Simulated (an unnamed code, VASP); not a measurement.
## CaCoC6N6: VASP beside the unnamed code

The input INCAR:

```
PREC = Accurate ; ENCUT = 600
EDIFF = 1E-6 ; ISMEAR = 0
SIGMA = 0.1 ; LREAL = F
LASPH = T ; NELM = 150
ALGO = Normal ; ISIF = 3
LWAVE = F ; LCHARG = F
ISPIN = 2 ; MAGMOM = 0 0.72 0 0 0 0 0 0 0 0 0 0 0 0
LORBIT = 11 ; LMAXMIX = 4
GGA = PE ; IBRION = 2
NSW = 100 ; EDIFFG = -0.01
KPAR = 4
```

Contents of KPOINTS:

```
regular mesh
0
Gamma
  6 6 6
```

The input POSCAR:

```
CaCoC6N6
1.0
    0.0000000000      5.4998301450      5.4998301450
    5.4998301450      0.0000000000      5.4998301450
    5.4998301450      5.4998301450      0.0000000000
Ca Co C N
1 1 6 6
Direct
    0.5000000000      0.5000000000      0.5000000000
    0.0000000000      0.0000000000      0.0000000000
    0.8287969378      0.1712030622      0.1712030622
    0.1712030622      0.8287969378      0.1712030622
    0.1712030622      0.1712030622      0.8287969378
    0.1712030622      0.8287969378      0.8287969378
    0.8287969378      0.1712030622      0.8287969378
    0.8287969378      0.8287969378      0.1712030622
    0.7227385252      0.2772614748      0.2772614748
    0.2772614748      0.7227385252      0.2772614748
    0.2772614748      0.2772614748      0.7227385252
    0.2772614748      0.7227385252      0.7227385252
    0.7227385252      0.2772614748      0.7227385252
    0.7227385252      0.7227385252      0.2772614748
```

Input for the unnamed code:

```yaml
crystal:
  lattice:
    - [0.0, 5.499830145, 5.499830145]
    - [5.499830145, 0.0, 5.499830145]
    - [5.499830145, 5.499830145, 0.0]
  atoms:
    - { symbol: Ca, position: [0.5, 0.5, 0.5] }
    - { symbol: Co, position: [0.0, 0.0, 0.0], spin: 0.72 }
    - { symbol: C, position: [0.8287969378, 0.1712030622, 0.1712030622] }
    - { symbol: C, position: [0.1712030622, 0.8287969378, 0.1712030622] }
    - { symbol: C, position: [0.1712030622, 0.1712030622, 0.8287969378] }
    - { symbol: C, position: [0.1712030622, 0.8287969378, 0.8287969378] }
    - { symbol: C, position: [0.8287969378, 0.1712030622, 0.8287969378] }
    - { symbol: C, position: [0.8287969378, 0.8287969378, 0.1712030622] }
    - { symbol: "N", position: [0.7227385252, 0.2772614748, 0.2772614748] }
    - { symbol: "N", position: [0.2772614748, 0.7227385252, 0.2772614748] }
    - { symbol: "N", position: [0.2772614748, 0.2772614748, 0.7227385252] }
    - { symbol: "N", position: [0.2772614748, 0.7227385252, 0.7227385252] }
    - { symbol: "N", position: [0.7227385252, 0.2772614748, 0.7227385252] }
    - { symbol: "N", position: [0.7227385252, 0.7227385252, 0.2772614748] }
basis:
  ecutwfc: 420
kpoints:
  mp_grid: { grid: [6, 6, 6] }
hamiltonian:
  xc: pbe
scf:
  occupations: { method: gaussian, width: 0.1 }
output:
  forces: true
  stress: true
  eigenvalues: true
  populations: true
magnetization:
  spin_polarized: true
relax:
  adjacent_minimum: "off"
  f_tol: 0.01
  max_steps: 80
  cell: { stress_tol: 0.05 }
```

Alike in both runs: task relaxation of cell and atoms; functional PBE; k mesh 6 × 6 × 6; occupations gaussian, width 0.1 eV; collinear spin.

```csv
,VASP,unnamed code
version,VASP 6.6.1,unnamed code
potentials or method,"VASP PAW PBE potentials, release 64 (Ca_sv, Co, C, N)","scalar-relativistic, plane waves, PAW"
plane-wave cutoff (eV),600,420
valence electrons in the cell,73,81
```

```csv
,VASP,unnamed code,unnamed code less VASP
"gap on the k mesh at the Fermi level, each at its own relaxed structure (eV)",none,none,-
net moment per atom (μB),0.07,0.07,0.000
size of the moment on the site where the two differ most (μB),0.69,0.66,-0.034
relaxed volume (Å³/atom),23.82,23.85,+0.026
relaxed length of the cell vector where the two differ most in proportion (Å),7.784,7.787,+0.0028
```

Site moments also hang on the region over which each program counts them. A gap of «none» marks a metal or a gap that the smearing closes. VASP's potentials hold 73 valence electrons a cell and the unnamed code's 81, so a difference there can come from the potentials and not from the codes.

Noted on VASP's run: the standard files for N, O and F lose accuracy on very short bonds.

Time and hardware:

|  | VASP | unnamed code |
| --- | --- | --- |
| wall time | not given | 136 s |
| run on | 4 cores (one MPI rank each) | 1 thread |
| processor | Intel Xeon 6975P-C (Granite Rapids) | Intel Xeon Platinum 8488C (Sapphire Rapids) |
| launch command | `mpirun -np 4 vasp_std > vasp.out` | `dft run input.yaml --threads 1 --pin off --max-ram 2560MiB --backend cpu --events-out ev --progress --plain --runs-dir out` |

Each run was timed once on a host shared with other jobs, which can slow it. The unnamed code's time covers its whole relaxation, of 4 steps. The unnamed code was a development build.
